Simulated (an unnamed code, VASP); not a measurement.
MgH2Ir2 in VASP and in the unnamed code

```
CELL_PARAMETERS angstrom
2.82724 0.00000 0.00000
-1.41362 2.44847 0.00000
0.00000 0.00000 8.32437
ATOMIC_POSITIONS crystal
Mg 0.00000 0.00000 0.00000
H 0.33333 0.66667 0.23568
H 0.66667 0.33333 0.76432
Ir 0.00000 0.00000 0.33520
Ir 0.00000 0.00000 0.66480
```

Alike in both runs: functional PBE; k mesh 18 × 18 × 6; occupations gaussian, width 0.1 eV; no spin polarisation.

The unnamed code relaxed the structure, and its values are those at the end. VASP's run is a single point on that final structure, the one shown.

|  | VASP | unnamed code |
| --- | --- | --- |
| version | VASP 6.6.1 | unnamed code |
| potentials or method | VASP PAW PBE potentials, release 64 (Mg, H, Ir) | scalar-relativistic, plane waves, PAW |
| plane-wave cutoff (eV) | 520 | 420 |
| valence electrons in the cell | 22 | 46 |

The unnamed code gave:

| Property | Result |
| --- | --- |
| gap on the k mesh at the Fermi level (eV) | none |
| pressure (GPa) | 0.0 |
| rms of the force components (eV/Å) | 0.000 |

Problem. Which values does VASP return?

Solution. gap on the k mesh at the Fermi level (eV): none; pressure (GPa): 0.3; rms of the force components (eV/Å): 0.017.

A gap of «none» marks a metal or a gap that the smearing closes. VASP's potentials hold 22 valence electrons a cell and the unnamed code's 46, so a difference there can come from the potentials and not from the codes.

Spin-orbit coupling is off throughout.

How long it took:

|  | VASP | unnamed code |
| --- | --- | --- |
| wall time | not given | 154 s |
| run on | 1 core | 1 thread |
| processor | virtual AMD Turin | Arm Neoverse V1 |
| launch command | `mpirun -np 1 vasp_std > vasp.out` | `dft run input.yaml --threads 1 --pin off --max-ram 2560MiB --backend cpu --events-out ev --progress --plain --runs-dir out` |

Each time is that of a single run on a host shared with other jobs, which can slow it. The unnamed code's time covers its whole relaxation, of 8 steps. The unnamed code was a development build.
